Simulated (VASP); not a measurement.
The system is As3Ru.

```
CELL_PARAMETERS angstrom
4.28912 0.00000 0.00000
0.00000 4.28912 0.00000
0.00000 0.00000 3.92028
ATOMIC_POSITIONS crystal
As 0.00000 0.50000 0.50000
As 0.50000 0.00000 0.50000
As 0.50000 0.50000 0.00000
Ru 0.00000 0.00000 0.00000
```

The cell was generated, and may not be a known phase.

* Program: VASP 6.6.1
* Task: relaxation of cell and atoms
* Functional: PBE
* Potentials or basis: VASP PAW PBE potentials, release 64 (As, Ru_pv)
* Cutoff: 500 eV
* k mesh: 4 × 4 × 4
* Occupations: gaussian, width 0.1 eV
* Spin: no spin polarisation

At the start: pressure -6.0 GPa; volume 18.03 Å³/atom.

Question: Where does the relaxation end?

Answer: Over 6 steps the energy falls by 30.7 meV/atom and the volume is 16.98 Å³/atom (-5.8 %); space group P4/mmm (No. 123, to 0.1 Å) before, Pm-3m (No. 221, to 0.1 Å).

The path:
```csv
step,energy change (eV),largest force (eV/Å),pressure (GPa),volume (Å³)
1,0.0000,0.0000,-6.04,72.12
2,-0.0444,0.0000,5.84,65.25
3,-0.0885,0.0000,0.36,67.95
4,-0.1012,0.0000,0.29,67.97
5,-0.1215,0.0000,0.28,67.96
6,-0.1228,0.0000,0.33,67.93
```

Final structure:
```cif
data_structure
_symmetry_space_group_name_H-M 'P 1'
_symmetry_Int_Tables_number 1
_cell_length_a 4.0830
_cell_length_b 4.0830
_cell_length_c 4.0748
_cell_angle_alpha 90.000
_cell_angle_beta 90.000
_cell_angle_gamma 90.000
_cell_volume 67.93
loop_
_atom_site_label
_atom_site_type_symbol
_atom_site_fract_x
_atom_site_fract_y
_atom_site_fract_z
_atom_site_occupancy
As1 As 0.00000 0.50000 0.50000 1
As2 As 0.50000 0.00000 0.50000 1
As3 As 0.50000 0.50000 0.00000 1
Ru1 Ru 0.00000 0.00000 0.00000 1
```

Caveat: the k points lie up to 0.39 Å⁻¹ apart in the final cell, too coarse for converged energies and pressures of a metal; an odd number of electrons without spin polarisation forces a metal; a magnetic or distorted state may lie lower.

The PBE cell relaxation behind this (4 atoms in its input) took 1.9 min of wall time on one MPI rank of Intel Xeon 8481C. The command was `mpirun -np 1 vasp_std > vasp.out`. The host was shared with other jobs.
